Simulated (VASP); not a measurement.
# Al25N24F in VASP: single point with PBEsol

Aim: the single point of Al25N24F with PBEsol.

Program: VASP 6.6.1. These are calculated values, not measurements. Logs are shortened: lines on timing, memory, paths and dates and some standing lists are left out, and cuts for length are marked.

## Step 1: The cell of the first run

The cell holds a slab with vacuum, 50 atoms: a = 15.569 Å, b = 15.569 Å, c = 15.000 Å, α = 90.00°, β = 90.00°, γ = 120.00°.

## Step 2: Single point, PBEsol

The input, INCAR:

```
SYSTEM = Al25N24F
PREC     = Accurate       ! precision mode
ENCUT    = 520            ! plane-wave cutoff, eV
EDIFF    = 1E-6           ! SCF threshold, eV
ISMEAR   = -1             ! smearing method
SIGMA    = 0.05           ! smearing width, eV
LREAL    = Auto         
LASPH    = .True.         ! aspherical terms in the spheres
NELM     = 120            ! most SCF steps
ALGO     = Normal         ! electronic algorithm
ISIF     = 2              ! what is computed and relaxed
LWAVE    = .False.        ! write WAVECAR
LCHARG   = .False.        ! write CHGCAR
GGA      = PS             ! functional
NBANDS   = 132            ! bands
GGA_COMPAT= .False.      
NELMDL   = -8
```

The input, KPOINTS:

```
Automatic mesh
0
Gamma
  1 1 1
  0 0 0
```

The input, POSCAR:

```
Al25N24F
1.0
   15.5685600000      0.0000000000      0.0000000000
   -7.7842800000     13.4827700000      0.0000000000
    0.0000000000      0.0000000000     15.0000000000
Al N F
25 24 1
Direct
    0.0677080000      0.1336010000      0.4902520000
    0.0677100000      0.3338850000      0.4902460000
    0.0684130000      0.5339580000      0.4914450000
    0.0686160000      0.7341900000      0.4907070000
    0.0684080000      0.9342150000      0.4914560000
    0.2697440000      0.1360650000      0.4947040000
    0.2679740000      0.3338850000      0.4900300000
    0.2697750000      0.5334450000      0.4946570000
    0.2690750000      0.7338510000      0.5013500000
    0.2690710000      0.9349910000      0.5013870000
    0.4687560000      0.1376660000      0.5132980000
    0.4691230000      0.3419250000      0.5146090000
    0.4692130000      0.5269750000      0.5144810000
    0.4687680000      0.7308800000      0.5132130000
    0.4686540000      0.9342240000      0.5105990000
    0.6677830000      0.1344560000      0.5079010000
    0.6671980000      0.3353740000      0.5025560000
    0.6617280000      0.5307680000      0.4762190000
    0.6671820000      0.7316010000      0.5024380000
    0.6677810000      0.9331070000      0.5078400000
    0.8674680000      0.1336230000      0.4977640000
    0.8672430000      0.3340840000      0.4951920000
    0.8669600000      0.5339010000      0.4858490000
    0.8669780000      0.7328440000      0.4858300000
    0.8672390000      0.9329340000      0.4951350000
    0.1357380000      0.0680740000      0.4906090000
    0.1344110000      0.2670930000      0.4878910000
    0.1357580000      0.4674420000      0.4905780000
    0.1355380000      0.6674990000      0.4938140000
    0.1355370000      0.8678070000      0.4938360000
    0.3356180000      0.0687990000      0.5044090000
    0.3374140000      0.2698820000      0.4921790000
    0.3374660000      0.4673200000      0.4921350000
    0.3356220000      0.6665960000      0.5043350000
    0.3352070000      0.8674910000      0.5057740000
    0.5342640000      0.0687050000      0.5127130000
    0.5347420000      0.2728710000      0.5200630000
    0.5347320000      0.6616530000      0.5199160000
    0.5342640000      0.8653570000      0.5126560000
    0.7339860000      0.0668860000      0.5053650000
    0.7336720000      0.2680830000      0.5026260000
    0.7324800000      0.4674090000      0.4837210000
    0.7325120000      0.6648760000      0.4836900000
    0.7336670000      0.8653710000      0.5025110000
    0.9339930000      0.0665790000      0.4939570000
    0.9339950000      0.2671950000      0.4939800000
    0.9343480000      0.4675490000      0.4902040000
    0.9348780000      0.6673220000      0.4847370000
    0.9343520000      0.8665800000      0.4901760000
    0.4721740000      0.4359470000      0.5971400000
```

Potentials or basis: VASP PAW PBE potentials, release 64 (Al, N, F).

Started as:

```
cat potpaw_PBE.64/Al/POTCAR potpaw_PBE.64/N/POTCAR potpaw_PBE.64/F/POTCAR > POTCAR
mpirun -np 1 vasp_gam > vasp.out
```

OUTCAR:

```text
SYSTEM = Al25N24F
   PREC = Accurate
   ENCUT = 520
   EDIFF = 1E-6
   ISMEAR = -1
   LREAL = Auto
   LASPH = .True.
   NELM = 120
   ISIF = 2
   GGA = PS
   NELMDL = -8

 ion  position               nearest neighbor table
   1  0.068  0.134  0.490-  27 1.80  26 1.80  45 1.80   5 3.11   7 3.12   2 3.12  21 3.12  25 3.12
                             6 3.13
   2  0.068  0.334  0.490-  27 1.80  28 1.80  46 1.80   3 3.11   7 3.12   1 3.12  21 3.12  22 3.12
                             8 3.13
   3  0.068  0.534  0.491-  29 1.80  28 1.80  47 1.81   2 3.11   4 3.12   9 3.12  22 3.12  23 3.14
                             8 3.14
   4  0.069  0.734  0.491-  29 1.80  30 1.80  48 1.81   5 3.12   3 3.12   9 3.13  10 3.13  24 3.13
                            23 3.13
   5  0.068  0.934  0.491-  30 1.80  26 1.80  49 1.81   1 3.11   4 3.12  10 3.12  25 3.12  24 3.14
                             6 3.14
   6  0.270  0.136  0.495-  31 1.80  32 1.80  26 1.81   7 3.09  11 3.10  10 3.13   1 3.13   5 3.14
                            12 3.17
   7  0.268  0.334  0.490-  33 1.80  32 1.80  27 1.80  12 3.09  13 3.09   8 3.09   6 3.09   2 3.12
                             1 3.12
   8  0.270  0.533  0.495-  34 1.80  33 1.80  28 1.81   7 3.09  14 3.10   9 3.13   2 3.13   3 3.14
                            13 3.17
   9  0.269  0.734  0.501-  35 1.80  29 1.80  34 1.80  15 3.12   3 3.12   8 3.13   4 3.13  10 3.13
                            14 3.14
  10  0.269  0.935  0.501-  35 1.80  30 1.80  31 1.80  15 3.12   5 3.12   6 3.13   4 3.13   9 3.13
                            11 3.14
  11  0.469  0.138  0.513-  31 1.80  36 1.81  37 1.83  17 3.09   6 3.10  16 3.12  10 3.14  15 3.17
                            12 3.18
[... 50 lines left out ...]
  48  0.935  0.667  0.485-  23 1.80  24 1.80   4 1.81
  49  0.934  0.867  0.490-  25 1.80  24 1.80   5 1.81
  50  0.472  0.436  0.597-  12 1.90  13 1.90

  LATTYP: Found a hexagonal cell.
 ALAT       =    15.5685600000
 C/A-ratio  =     0.9634802448

  Lattice vectors:

 A1 = (  15.5685600000,   0.0000000000,   0.0000000000)
 A2 = (  -7.7842800000,  13.4827700000,   0.0000000000)
 A3 = (   0.0000000000,   0.0000000000,  15.0000000000)

Analysis of symmetry for initial positions (statically):
=====================================================================
 Subroutine PRICEL returns:
 Original cell was already a primitive cell.

 Routine SETGRP: Setting up the symmetry group for a
 hexagonal supercell.

 Subroutine GETGRP returns: Found  1 space group operations
 (whereof  1 operations were pure point group operations)
 out of a pool of 24 trial point group operations.

The static configuration has the point symmetry C_1 .

Analysis of symmetry for dynamics (positions and initial velocities):
=====================================================================
 Subroutine PRICEL returns:
 Original cell was already a primitive cell.

 Routine SETGRP: Setting up the symmetry group for a
 hexagonal supercell.

 Subroutine GETGRP returns: Found  1 space group operations
 (whereof  1 operations were pure point group operations)
 out of a pool of 24 trial point group operations.

The dynamic configuration has the point symmetry C_1 .

 Subroutine INISYM returns: Found  1 space group operations
 (whereof  1 operations are pure point group operations),
 and found     1 'primitive' translations

----------------------------------------------------------------------------------------

                                     Primitive cell

  volume of cell :    3148.6097

  direct lattice vectors                    reciprocal lattice vectors
    15.568560000  0.000000000  0.000000000     0.064232016  0.037084368  0.000000000
    -7.784280000 13.482770000  0.000000000     0.000000000  0.074168735  0.000000000
     0.000000000  0.000000000 15.000000000     0.000000000  0.000000000  0.066666667

  length of vectors
    15.568560000 15.568561333 15.000000000     0.074168742  0.074168735  0.066666667

  position of ions in fractional coordinates (direct lattice)
     0.067708000  0.133601000  0.490252000
     0.067710000  0.333885000  0.490246000
     0.068413000  0.533958000  0.491445000
     0.068616000  0.734190000  0.490707000
     0.068408000  0.934215000  0.491456000
     0.269744000  0.136065000  0.494704000
[... 42 lines left out ...]
     0.934352000  0.866580000  0.490176000
     0.472174000  0.435947000  0.597140000

  ion indices of the primitive-cell ions
   primitive index   ion index
                 1           1
                 2           2
                 3           3
                 4           4
                 5           5
                 6           6
[... 42 lines left out ...]
                49          49
                50          50

----------------------------------------------------------------------------------------

 KPOINTS: Automatic mesh

Automatic generation of k-mesh.
 Grid dimensions read from file:
 generate k-points for:    1    1    1

 Generating k-lattice:

  Cartesian coordinates                     Fractional coordinates (reciprocal lattice)
     0.064232016  0.037084368  0.000000000     1.000000000  0.000000000  0.000000000
     0.000000000  0.074168735  0.000000000     0.000000000  1.000000000  0.000000000
     0.000000000  0.000000000  0.066666667     0.000000000  0.000000000  1.000000000

  Length of vectors
     0.074168742  0.074168735  0.066666667

  Shift w.r.t. Gamma in fractional coordinates (k-lattice)
     0.000000000  0.000000000  0.000000000

 Subroutine IBZKPT returns following result:
 ===========================================

 Found      1 irreducible k-points:

 Following reciprocal coordinates:
            Coordinates               Weight
  0.000000  0.000000  0.000000      1.000000
   k-points           NKPTS =      1   k-points in BZ     NKDIM =      1   number of bands    NBANDS=    132
   number of dos      NEDOS =    301   number of ions     NIONS =     50
   total plane-waves  NPLWV = ******
   dimension x,y,z NGX =   120 NGY =  120 NGZ =  112
   dimension x,y,z NGXF=   240 NGYF=  240 NGZF=  224
   ions per type =              25  24   1
   NGX,Y,Z   is equivalent  to a cutoff of  12.81, 12.81, 12.41 a.u.
   NGXF,Y,Z  is equivalent  to a cutoff of  25.63, 25.63, 24.83 a.u.
 SYSTEM =  Al25N24F
   PREC   = accura    normal or accurate (medium, high low for compatibility)
   ISTART =      0    job   : 0-new  1-cont  2-samecut
   ICHARG =      2    charge: 1-file 2-atom 10-const
   ISPIN  =      1    spin polarized calculation?
   LNONCOLLINEAR =      F non collinear calculations
   LSORBIT =      F    spin-orbit coupling
   LASPH  =      T    aspherical Exc in radial PAW
   ENCUT  =  520.0 eV  38.22 Ry    6.18 a.u.  28.95 28.95 27.89*2*pi/ulx,y,z
   NELM   =    120;   NELMIN=  2; NELMDL= -8     # of ELM steps
   EDIFF  = 0.1E-05   stopping-criterion for ELM
   LREAL  =      T    real-space projection
   EDIFFG = 0.1E-04   stopping-criterion for IOM
   NSW    =      0    number of steps for IOM
   IBRION =     -1    ionic relax: 0-MD 1-quasi-New 2-CG
   NFREE  =      0    steps in history (QN), initial steepest desc. (CG)
   ISIF   =      2    stress and relaxation
   ISYM   =      2    0-nonsym 1-usesym 2-fastsym
   POTIM  = 0.5000    time-step for ionic-motion
   TEBEG  =    0.0;   TEEND  =   0.0 temperature during run
   PSTRESS=    0.0 pullay stress
   NELECT =     202.0000    total number of electrons
   NUPDOWN=      -1.0000    fix difference up-down
   EMIN   =  10.00;   EMAX   =-10.00  energy-range for DOS
   EFERMI =   0.00;   METHOD = LEGACY
   ISMEAR =    -1;   SIGMA  =   0.05  broadening in eV -4-tet -1-fermi 0-gaus
   EFERMI_NEDOS =   21; number of points for ismear=-14 and -15
   IALGO  =     38    algorithm
   IMIX   =      4    mixing-type and parameters
     AMIX     =   0.40;   BMIX     =  1.00
     AMIX_MAG =   1.60;   BMIX_MAG =  1.00
  volume/ion in A,a.u.               =      62.97       424.96
  Fermi-wavevector in a.u.,A,eV,Ry     =   0.655369  1.238467  5.843812  0.429508
  Thomas-Fermi vector in A             =   1.726222
   LORBIT       =      0    0 simple, 1 ext, 2 COOP (PROOUT), +10 PAW based schemes
   GGA     = PS    functional components
   LHFCALC =     F    Hartree Fock is set to
   AEXX    =    0.0000 exact exchange contribution
   IVDW    =     0    specifies the selected vdW correction
   LEPSILON=     F    determine dielectric tensor
   LRPA    =     F    only Hartree local field effects (RPA)
 non-spin polarized calculation
  energy-cutoff  :      520.00
  volume of cell :     3148.61
 maximum number of plane-waves:     42379
 NGX is ok and might be reduce to   120
   NGX = 57   NGY = 57   NGZ = 55

 number of electron     202.0000007 magnetization

 Free energy of the ion-electron system (eV)
  ---------------------------------------------------
  ext. energy  EPLUGINS =         0.00000000
  ---------------------------------------------------
  free energy    TOTEN  =      -355.62896879 eV

  energy without entropy =     -355.62896879  energy(sigma->0) =     -355.62896879

 E-fermi :  -1.9794     XC(G=0):  -2.7978

 val. band max:       -3.1845198008   @ k =   0.0000   0.0000   0.0000
 cond. band min:      -0.4446192792   @ k =   0.0000   0.0000   0.0000
 fundamental gap:      2.7399005216
 Fermi energy:        -1.9794103558

 k-point     1 :       0.0000    0.0000    0.0000
  band No.  band energies     occupation
      1     -27.2022      2.00000
      2     -17.1724      2.00000
      3     -16.8182      2.00000
      4     -16.7937      2.00000
      5     -16.7841      2.00000
      6     -16.7707      2.00000
[... 105 lines left out ...]
    112       1.5899      0.00000
    113       1.9104      0.00000
 [bands above 113 left out]

------------------------ aborting loop because EDIFF is reached ----------------------------------------

  FORCE on cell =-STRESS in cart. coord.  units (eV):
  Direction    XX          YY          ZZ          XY          YZ          ZX
  --------------------------------------------------------------------------------------
  -------------------------------------------------------------------------------------
  Total      -11.4278763    -12.7029635     -0.2949022      1.1111287      0.0185577      0.0251167
  in kB       -5.8151013     -6.4639323     -0.1500617      0.5654004      0.0094431      0.0127807
  external PRESSURE =      -4.1430318 kB  Pullay stress =       0.0000000 kB

 VOLUME and BASIS-vectors are now :
 -----------------------------------------------------------------------------
  energy-cutoff  :      520.00
  volume of cell :     3148.61
      direct lattice vectors                 reciprocal lattice vectors
    15.568560000  0.000000000  0.000000000     0.064232016  0.037084368  0.000000000
    -7.784280000 13.482770000  0.000000000     0.000000000  0.074168735  0.000000000
     0.000000000  0.000000000 15.000000000     0.000000000  0.000000000  0.066666667

 POSITION                                       TOTAL-FORCE (eV/Angst)
 -----------------------------------------------------------------------------------
      0.01413      1.80131      7.35378         0.001635      0.002738     -0.002194
     -1.54491      4.50169      7.35369         0.003097      0.000416     -0.002793
     -3.09139      7.19923      7.37167        -0.002408      0.001683     -0.001562
     -4.64689      9.89891      7.36061         0.000103      0.002508      0.000944
     -6.20718     12.59581      7.37184        -0.001507      0.001013     -0.002935
      3.14036      1.83453      7.42056        -0.000546      0.004047     -0.002843
[... 42 lines left out ...]
      7.80081     11.68390      7.35264        -0.000918     -0.000660     -0.001206
      3.95754      5.87777      8.95710         0.007554      0.003839      0.027148
 -----------------------------------------------------------------------------------
    total drift:                                0.044989      0.026373     -0.008654

  FREE ENERGIE OF THE ION-ELECTRON SYSTEM (eV)
  ---------------------------------------------------
  free  energy   TOTEN  =      -355.6289687870 eV

  energy  without entropy=     -355.6289687869  energy(sigma->0) =     -355.62896879
```

Wall time 25 min (1 thread of AMD EPYC 7R13 (Zen 3), shared host); peak memory 2.5 GiB.

Results:

```
Free energy            : -355.6290 eV
Largest force          : 0.028 eV/Å
Band gap on the k mesh : 2.74 eV
```

Forces in eV/Å, atoms in the order of the input:
```
Al   0.002  0.003 -0.002
Al   0.003  0.000 -0.003
Al  -0.002  0.002 -0.002
Al   0.000  0.003  0.001
Al  -0.002  0.001 -0.003
Al  -0.001  0.004 -0.003
Al  -0.001 -0.003 -0.009
Al   0.002  0.001 -0.001
Al   0.005  0.002  0.002
Al   0.005  0.004  0.001
Al   0.003  0.014  0.004
Al   0.014 -0.002 -0.003
Al   0.001  0.009 -0.004
Al   0.009 -0.003  0.003
Al   0.001  0.002  0.003
Al   0.001  0.000  0.001
Al   0.001 -0.007 -0.002
Al  -0.023 -0.015  0.005
Al  -0.001  0.008 -0.001
Al   0.001  0.003  0.001
Al   0.001  0.001  0.002
Al  -0.003  0.002 -0.002
Al  -0.004 -0.001 -0.006
Al   0.000 -0.004 -0.005
Al   0.001 -0.002 -0.002
N   -0.002 -0.003 -0.001
N    0.001  0.001 -0.001
N   -0.003  0.000 -0.001
N   -0.001 -0.001  0.000
N   -0.001 -0.002  0.000
N   -0.003 -0.002  0.001
N   -0.002 -0.002  0.000
N   -0.001 -0.001  0.000
N   -0.001 -0.003  0.001
N   -0.002 -0.002  0.002
N   -0.001 -0.004  0.003
N    0.002 -0.009  0.002
N   -0.003  0.006  0.003
N   -0.003 -0.002  0.003
N   -0.001 -0.001  0.001
N    0.000  0.000  0.001
N    0.002  0.004 -0.004
N    0.000 -0.002 -0.004
N    0.000 -0.001  0.001
N    0.000 -0.001 -0.001
N    0.000 -0.001 -0.001
N    0.000  0.000 -0.001
N    0.001  0.001 -0.001
N   -0.001 -0.001 -0.001
F    0.008  0.004  0.027
```

Levels at points of the mesh, in eV from the valence-band top:
```
           k point  band 98  band 99  band 100  band 101  band 102  band 103  band 104  band 105
(0.00, 0.00, 0.00)    -0.49    -0.48     -0.44      0.00      2.74      3.33      3.43      3.70
```

Caveat: the k points lie up to 0.47 Å⁻¹ apart; there is no dipole correction, which matters where the two faces differ; the PAW data sets were made with another functional, which shifts forces and pressure a little.
